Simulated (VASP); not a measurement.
Input of a VASP 6.6.1 run:

File INCAR:

```
SYSTEM = Ti3S
  ALGO = Normal
  DIPOL = 0.5 0.5 0.357
  EDIFF = 1E-6
  ENCUT = 400
  GGA = PE
  GGA_COMPAT = .False.
  IDIPOL = 3
  ISIF = 2
  ISMEAR = 0
  LASPH = .True.
  LCHARG = .True.
  LDIPOL = .True.
  LELF = .True.
  LREAL = .False.
  LVACPOTAV = .True.
  LVHAR = .True.
  LWAVE = .False.
  NBANDS = 29
  NELM = 120
  NELMDL = -8
  PREC = Accurate
  SIGMA = 0.1
```

Contents of KPOINTS:

```
k-points
0
Gamma
  9 9 1
  0 0 0
```

The input POSCAR:

```
Ti3S
1.0
    2.9075446938      0.0000000000      0.0000000000
    0.0000000000      2.9075446938      0.0000000000
    0.0000000000      0.0000000000     19.3059826608
Ti S
3 1
Direct
    0.5000000000      0.5000000000      0.2071896609
    0.0000000000      0.0000000000      0.3057583584
    0.5000000000      0.5000000000      0.4043297250
    0.5000000000      0.8333333333      0.5090963382
```

Potentials or basis: VASP PAW PBE potentials, release 64 (Ti_sv, S).

Command:

```bash
$ cat potpaw_PBE.64/Ti_sv/POTCAR potpaw_PBE.64/S/POTCAR > POTCAR
$ mpirun -np 1 vasp_std > vasp.out
```

**Question.** Estimate the band gap on the k mesh.

**Answer.** Zero (bands 21 and 22 overlap by 0.79 eV).

**Question.** What does it give for the largest force?

**Answer.** 1.211 eV/Å.

Forces on the atoms (eV/Å):
```
Ti   0.000  0.014  0.054
Ti   0.000  0.001 -1.057
Ti   0.000 -0.687  0.997
S    0.000  0.672  0.006
```

Time and hardware: the PBE single point behind this (4 atoms in its input) needed 2.7 min on one MPI rank of Intel Xeon 8481C. The host was shared, so the time is rough.
